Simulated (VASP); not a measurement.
Ti, 2 atoms in the cell. The structure is hexagonal, space group P6_3/mmc (No. 194). Conventional cell: a = 2.861 Å, b = 2.861 Å, c = 4.539 Å, α = 90.00°, β = 90.00°, γ = 120.00°. Within 3.7 Å of Ti (site symmetry -6m2) lie 12 Ti at 2.81 to 2.86 Å. 

| Quantity | Value |
| --- | --- |
| Program | VASP 6.6.1 |
| Task | single point |
| Functional | LDA |
| Potentials or basis | VASP PAW LDA potentials, release 64 (Ti_sv) |
| Cutoff | 500 eV |
| k mesh | 10 × 10 × 6 |
| Occupations | gaussian, width 0.1 eV |
| Spin | no spin polarisation |
| Dipole correction | no |
| Further INCAR settings | ALGO = Normal; EDIFF = 1e-06; NBANDS = 19 |

Potentials or basis: VASP PAW LDA potentials, release 64 (Ti_sv).

Run with:

```console
$ cat potpaw_LDA.64/Ti_sv/POTCAR > POTCAR
$ mpirun -np 1 vasp_std > vasp.out
```

Hardware: 1 thread of Intel Xeon 8481C, with other jobs on the host.

**Question.** How long does it take, and how much memory?

**Answer.** Run time: 24 s on 1 thread of Intel Xeon 8481C (shared host), peak memory 0.15 GiB. Counts: scf iterations 13, k points 56.
